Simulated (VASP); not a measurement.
A run of VASP 6.6.1 is set up as follows.

Contents of INCAR:

```
GGA = PE
ISMEAR = 0
SIGMA = 0.03
LWAVE = False
LCHARG = False
ISIF = 2
ISYM = 0
PREC = Accurate
LASPH = True
LREAL = Auto
ALGO = Normal
EDIFF = 1E-6
NELM = 120
GGA_COMPAT = False
ENCUT = 360
EFERMI = MIDGAP
ROPT = -0.00025 -0.00025
NSIM = 4
```

KPOINTS

```
k-points
0
Gamma
  1 1 1
```

POSCAR

```
Mg2Ge
1.0
    0.0000000000      6.3780000000      6.3780000000
    6.3780000000      0.0000000000      6.3780000000
    9.5670000000      9.5670000000      0.0000000000
Ge Mg
12 24
Direct
    0.0023600000      0.0039140000     -0.0019070000
   -0.0023280000      0.0056930000      0.3328020000
    0.0036060000     -0.0056530000      0.6662210000
    0.0025460000      0.5026510000     -0.0022330000
   -0.0024870000      0.5022140000      0.3364910000
   -0.0038090000      0.4964860000      0.6692080000
    0.5001080000     -0.0029060000      0.0007740000
    0.4989670000      0.0060100000      0.3339030000
    0.5025090000      0.0021040000      0.6655310000
    0.4977260000      0.5021140000      0.0008080000
    0.4907260000      0.4998820000      0.3370640000
    0.5001770000      0.5000130000      0.6670410000
    0.3683160000      0.3746470000      0.2520610000
    0.3748570000      0.3734640000      0.5863480000
    0.3719760000      0.3782130000      0.9153640000
    0.3784730000      0.8740070000      0.2474520000
    0.3807150000      0.8727430000      0.5811260000
    0.3656240000      0.8786580000      0.9157220000
    0.8752300000      0.3754980000      0.2498900000
    0.8765820000      0.3728890000      0.5833130000
    0.8724020000      0.3774020000      0.9214330000
    0.8729370000      0.8738800000      0.2511940000
    0.8749200000      0.8760350000      0.5851860000
    0.8839950000      0.8710150000      0.9167290000
    0.1209350000      0.1288650000      0.0847560000
    0.1212210000      0.1323530000      0.4170510000
    0.1302520000      0.1240530000      0.7462940000
    0.1256580000      0.6129450000      0.0840840000
    0.1239060000      0.6267320000      0.4156350000
    0.1216970000      0.6271650000      0.7533240000
    0.6227760000      0.1259390000      0.0813490000
    0.6318350000      0.1209970000      0.4117010000
    0.6266480000      0.1219210000      0.7517380000
    0.6208980000      0.6241160000      0.0867690000
    0.6246630000      0.6267110000      0.4168770000
    0.6279620000      0.6179880000      0.7521710000
```

Potentials or basis: VASP PAW PBE potentials, release 64 (Ge_d, Mg).

The run is started by

```bash
$ cat potpaw_PBE.64/Ge_d/POTCAR potpaw_PBE.64/Mg/POTCAR > POTCAR
$ mpirun -np 8 vasp_std > vasp.out
```

(1) Estimate the pressure.

(2) What does it give for the largest force?

Answers

(1) 1.1 GPa.

(2) 0.488 eV/Å.

Caveat: the k points lie up to 0.85 Å⁻¹ apart; the cell differs from its parent crystal (atoms moved at random); the cutoff is under 1.25 times the usual one of these potentials, so pressure, stress and relaxed cells hold a basis-set (Pulay) error.

The PBE single point behind this (36 atoms in its input) took 29 s (wall time) on 8 MPI ranks of AMD EPYC 7R13 (Zen 3). The host was shared, so the time is rough.
